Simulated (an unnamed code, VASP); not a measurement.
## One calculation of PdS2, two programs

```xyz
3
Lattice="3.5133 0.0000 0.0000 -1.7566 3.0578 0.0000 0.0000 0.0000 29.7413" Properties=species:S:1:pos:R:3 pbc="T T T"
Pd    0.0000    0.0000    9.0000
S     0.0000    2.0356   10.2504
S     1.7566    1.0223    7.7496
```

Change from the starting cell: uniaxial_y strain +0.5%.

Alike in both runs: task single point; functional HSE06; k mesh 6 × 6 × 1; no spin polarisation.

```csv
,VASP,unnamed code
version,VASP 6.6.1,unnamed code
potentials or method,"VASP PAW PBE potentials, release 64 (Pd, S)","plane waves, PAW"
plane-wave cutoff (eV),400,420
occupations,"gaussian, width 0.01 eV",fixed
valence electrons in the cell,22,30
```

```tsv
	VASP	unnamed code	unnamed code less VASP
gap on the k mesh at the Fermi level (eV)	2.02	2.05	+0.030
rms of the force components (eV/Å)	0.155	0.145	-0.0104
```

Atom by atom the forces differ by 0.010 eV/Å (rms over components). VASP's potentials hold 22 valence electrons a cell and the unnamed code's 30, so a difference there can come from the potentials and not from the codes. The unnamed code's warnings: stress exchange threshold loose, stress scf threshold loose.

Cost of the runs:

- unnamed code: 5.9 min of wall time on 4 threads of an Arm Neoverse N1, started by `dft run input.yaml --threads 4 --pin off --max-ram 5529MiB --backend cpu --events-out ev --progress --plain --runs-dir out`.

Each run was timed once on a shared host, so it is rough. A time includes anything else that the run computed. The unnamed code was a development build. These times show the scale of the cost.
